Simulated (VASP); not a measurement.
# Os (P2_1/m) in VASP: single point with PBEsol

Aim: the single point of Os with PBEsol.

Program: VASP 6.6.1. These are calculated values, not measurements. Logs are shortened: lines on timing, memory, paths and dates and some standing lists are left out, and cuts for length are marked.

### 1 The cell of the first run

Symmetry: P2_1/m, No. 11, monoclinic system. Conventional cell: a = 2.734 Å, b = 4.320 Å, c = 2.734 Å, α = 90.00°, β = 120.00°, γ = 90.00°. Within 3.4 Å of Os (site symmetry m) lie 12 Os at 2.58 to 2.78 Å.

### 2 Single point, PBEsol (atom 1 (Os) moved by (-0.200, +0.000) A along x and z)

File INCAR:

```
  PREC = Accurate
  ENCUT = 520
  EDIFF = 1E-7
  ISMEAR = 0
  SIGMA = 0.15
  LREAL = F
  LASPH = T
  NELM = 60
  ALGO = Fast
  ISIF = 2
  LWAVE = F
  LCHARG = F
  GGA = PS
  NBANDS = 15
```

File KPOINTS:

```
regular mesh
0
Gamma
  18 18 12
```

File POSCAR:

```
Os
1.0
    2.7340999755      0.0000000000      0.0000000000
   -1.3670499878      2.3678000353      0.0000000000
    0.0000000000      0.0000000000      4.3197000000
Os
2
Direct
    0.2601831187      0.6666666667      0.2500000000
    0.6666666667      0.3333333333      0.7500000000
```

Potentials or basis: VASP PAW PBE potentials, release 64 (Os).

Launch:

```bash
$ cat potpaw_PBE.64/Os/POTCAR > POTCAR
$ mpirun -np 1 vasp_std > vasp.out
```

OUTCAR:

```text
PREC = Accurate
   ENCUT = 520
   EDIFF = 1E-7
   ISMEAR = 0
   LREAL = F
   LASPH = T
   NELM = 60
   ISIF = 2
   GGA = PS

 ion  position               nearest neighbor table
   1  0.260  0.667  0.250-   2 2.58   2 2.58   2 2.68   2 2.68   2 2.78   2 2.78
   2  0.667  0.333  0.750-   1 2.58   1 2.58   1 2.68   1 2.68   1 2.78   1 2.78

  LATTYP: Found a hexagonal cell.
 ALAT       =     2.7340999755
 C/A-ratio  =     1.5799349105

  Lattice vectors:

 A1 = (   2.7340999755,   0.0000000000,   0.0000000000)
 A2 = (  -1.3670499878,   2.3678000353,   0.0000000000)
 A3 = (   0.0000000000,   0.0000000000,   4.3197000000)

Analysis of symmetry for initial positions (statically):
=====================================================================
 Subroutine PRICEL returns:
 Original cell was already a primitive cell.

 Routine SETGRP: Setting up the symmetry group for a
 hexagonal supercell.

 Subroutine GETGRP returns: Found  4 space group operations
 (whereof  1 operations were pure point group operations)
 out of a pool of 24 trial point group operations.

The static configuration has the point symmetry C_1 .
 The point group associated with its full space group is C_2h.

Analysis of symmetry for dynamics (positions and initial velocities):
=====================================================================
 Subroutine PRICEL returns:
 Original cell was already a primitive cell.

 Routine SETGRP: Setting up the symmetry group for a
 hexagonal supercell.

 Subroutine GETGRP returns: Found  4 space group operations
 (whereof  1 operations were pure point group operations)
 out of a pool of 24 trial point group operations.

The dynamic configuration has the point symmetry C_1 .
 The point group associated with its full space group is C_2h.

 Subroutine INISYM returns: Found  4 space group operations
 (whereof  1 operations are pure point group operations),
 and found     1 'primitive' translations

----------------------------------------------------------------------------------------

                                     Primitive cell

  volume of cell :      27.9649

  direct lattice vectors                    reciprocal lattice vectors
     2.734099975  0.000000000  0.000000000     0.365751073  0.211166481  0.000000000
    -1.367049988  2.367800035  0.000000000     0.000000000  0.422332961  0.000000000
     0.000000000  0.000000000  4.319700000     0.000000000  0.000000000  0.231497558
[... 88 lines left out ...]
   IBRION =     -1    ionic relax: 0-MD 1-quasi-New 2-CG
   NFREE  =      0    steps in history (QN), initial steepest desc. (CG)
   ISIF   =      2    stress and relaxation
   ISYM   =      2    0-nonsym 1-usesym 2-fastsym
   POTIM  = 0.5000    time-step for ionic-motion
   TEBEG  =    0.0;   TEEND  =   0.0 temperature during run
   PSTRESS=    0.0 pullay stress
   NELECT =      16.0000    total number of electrons
   NUPDOWN=      -1.0000    fix difference up-down
   EMIN   =  10.00;   EMAX   =-10.00  energy-range for DOS
   EFERMI =   0.00;   METHOD = LEGACY
   ISMEAR =     0;   SIGMA  =   0.15  broadening in eV -4-tet -1-fermi 0-gaus
   EFERMI_NEDOS =   21; number of points for ismear=-14 and -15
   IALGO  =     68    algorithm
   IMIX   =      4    mixing-type and parameters
     AMIX     =   0.40;   BMIX     =  1.00
     AMIX_MAG =   1.60;   BMIX_MAG =  1.00
  volume/ion in A,a.u.               =      13.98        94.36
  Fermi-wavevector in a.u.,A,eV,Ry     =   1.359076  2.568282 25.131162  1.847088
  Thomas-Fermi vector in A             =   2.485855
   LORBIT       =      0    0 simple, 1 ext, 2 COOP (PROOUT), +10 PAW based schemes
   GGA     = PS    functional components
   LHFCALC =     F    Hartree Fock is set to
   AEXX    =    0.0000 exact exchange contribution
   IVDW    =     0    specifies the selected vdW correction
   LEPSILON=     F    determine dielectric tensor
   LRPA    =     F    only Hartree local field effects (RPA)
 non-spin polarized calculation
 RMM-DIIS sequential band-by-band and
 Gauss-broadening in eV      SIGMA  =   0.15
  energy-cutoff  :      520.00
  volume of cell :       27.96
 maximum number of plane-waves:       770
   NGX = 11   NGY = 11   NGZ = 17

 number of electron      15.9999998 magnetization

 Free energy of the ion-electron system (eV)
  ---------------------------------------------------
  ext. energy  EPLUGINS =         0.00000000
  ---------------------------------------------------
  free energy    TOTEN  =       -24.30173665 eV

  energy without entropy =      -24.28798924  energy(sigma->0) =      -24.29486294

 E-fermi :   9.3647     XC(G=0): -14.1517

 val. band max:        9.3643916458   @ k =   0.0000   0.1667   0.4167
 cond. band min:       9.3657561900   @ k =  -0.1667   0.1111   0.4167
 fundamental gap:      0.0013645442
 Fermi energy:         9.3646802046

 k-point     1 :       0.0000    0.0000    0.0000
  band No.  band energies     occupation
      1      -1.6808      2.00000
      2       1.4989      2.00000
      3       6.0460      2.00000
      4       6.1264      2.00000
      5       6.4578      2.00000
      6       7.0258      2.00000
      7       7.1362      2.00000
      8       7.5190      2.00000
      9       8.5758      2.00000
     10       9.3221      1.31196
     11      10.0961      0.00000
     12      11.7995      0.00000
     13      18.4678      0.00000
     14      23.2667      0.00000
[... 401 lines left out ...]
      2       2.3049      2.00000
      3       2.9438      2.00000
      4       5.9784      2.00000
      5       6.1756      2.00000
      6       6.7743      2.00000
      7       7.0928      2.00000
      8      11.1556      0.00000
      9      11.5481      0.00000
     10      11.6492      0.00000
     11      12.6032      0.00000
     12      16.3525      0.00000
     13      18.2033      0.00000
     14      20.9026      0.00000
     15      21.9007      0.00000

 [... further k-points ...]
[... 5 lines left out ...]
  --------------------------------------------------------------------------------------
  -------------------------------------------------------------------------------------
  Total       -0.3175411     -0.2068379      0.6631996      0.5713803      0.0000000      0.0000000
  in kB      -18.1927131    -11.8502577     37.9963445     32.7357894      0.0000000      0.0000000
  external PRESSURE =       2.6511246 kB  Pullay stress =       0.0000000 kB

 VOLUME and BASIS-vectors are now :
 -----------------------------------------------------------------------------
  energy-cutoff  :      520.00
  volume of cell :       27.96
      direct lattice vectors                 reciprocal lattice vectors
     2.734099975  0.000000000  0.000000000     0.365751073  0.211166481  0.000000000
    -1.367049988  2.367800035  0.000000000     0.000000000  0.422332961  0.000000000
     0.000000000  0.000000000  4.319700000     0.000000000  0.000000000  0.231497558

 POSITION                                       TOTAL-FORCE (eV/Angst)
 -----------------------------------------------------------------------------------
     -0.20000      1.57853      1.07993         1.879663     -0.136329      0.000000
      1.36705      0.78927      3.23977        -1.879663      0.136329      0.000000
 -----------------------------------------------------------------------------------
    total drift:                               -0.000000     -0.000000     -0.000000

  FREE ENERGIE OF THE ION-ELECTRON SYSTEM (eV)
  ---------------------------------------------------
  free  energy   TOTEN  =       -24.3017366497 eV

  energy  without entropy=      -24.2879892388  energy(sigma->0) =      -24.29486294
```

OSZICAR:

```text
N       E                     dE             d eps       ncg     rms          rms(c)
DAV:   1     0.100627153195E+03    0.10063E+03   -0.74382E+03 34456   0.103E+03
DAV:   2    -0.210974433958E+02   -0.12172E+03   -0.10650E+03 34959   0.327E+02
DAV:   3    -0.257912707757E+02   -0.46938E+01   -0.45413E+01 47194   0.566E+01
DAV:   4    -0.258251257486E+02   -0.33855E-01   -0.33806E-01 36835   0.497E+00
DAV:   5    -0.258253125367E+02   -0.18679E-03   -0.18678E-03 47078   0.345E-01    0.244E+01
RMM:   6    -0.246382496145E+02    0.11871E+01   -0.87698E-01 34476   0.695E+00    0.986E+00
RMM:   7    -0.243067564547E+02    0.33149E+00   -0.10232E+00 35263   0.611E+00    0.743E-01
RMM:   8    -0.243047644338E+02    0.19920E-02   -0.59772E-02 37520   0.294E+00    0.157E+00
RMM:   9    -0.243059975161E+02   -0.12331E-02   -0.20349E-02 38391   0.907E-01    0.897E-01
RMM:  10    -0.243017111552E+02    0.42864E-02   -0.10827E-02 35561   0.116E+00    0.303E-01
RMM:  11    -0.243017431510E+02   -0.31996E-04   -0.85360E-04 38176   0.231E-01    0.299E-01
RMM:  12    -0.243017394233E+02    0.37276E-05   -0.37850E-05 38915   0.485E-02    0.286E-02
RMM:  13    -0.243017373566E+02    0.20668E-05   -0.18553E-05 37706   0.409E-02    0.156E-01
RMM:  14    -0.243017371772E+02    0.17941E-06   -0.19051E-06 40464   0.131E-02    0.466E-02
RMM:  15    -0.243017368437E+02    0.33346E-06   -0.22109E-07 30754   0.330E-03    0.385E-03
RMM:  16    -0.243017367280E+02    0.11569E-06   -0.98497E-08 24540   0.227E-03    0.248E-03
RMM:  17    -0.243017366497E+02    0.78261E-07   -0.16782E-08 21693   0.925E-04
   1 F= -.24301737E+02 E0= -.24294863E+02  d E =-.137474E-01
```

stdout:

```text
POSCAR found type information on POSCAR Os
 POSCAR found :  1 types and       2 ions
 scaLAPACK will be used
 -----------------------------------------------------------------------------
|                                                                             |
|                                                                             |
|     You enforced a specific xc type in the INCAR file but a different       |
|     I HOPE YOU KNOW WHAT YOU ARE DOING!                                     |
|                                                                             |
 -----------------------------------------------------------------------------

 LDA part: xc-table for (Slater+PW92), standard interpolation
 POSCAR, INCAR and KPOINTS ok, starting setup
 FFT: planning ... GRIDC
 FFT: planning ... GRID_SOFT
 FFT: planning ... GRID
 WAVECAR not read
 entering main loop
```

Wall time 7.3 min (1 thread of Oxide Virtual Turin-like, shared host); peak memory 0.46 GiB.

Results:

```yaml
Free_energy: -24.3017 eV
Pressure: 0.3 GPa
Largest_force: 1.885 eV/Å
Band_gap_on_the_k_mesh: zero (bands 8 and 9 overlap by 3.99 eV)
```

Forces on the atoms (eV/Å):
```
Os   1.880 -0.136  0.000
Os  -1.880  0.136  0.000
```

Caveat: the cell differs from its parent crystal (atom 1 (Os) moved by (-0.200, +0.000) A along x and z); the stress differs along the axes, from -2 to 4 GPa; the PAW data sets were made with another functional, which shifts forces and pressure a little; spin-orbit coupling is left out, which moves the levels of the heavy elements.
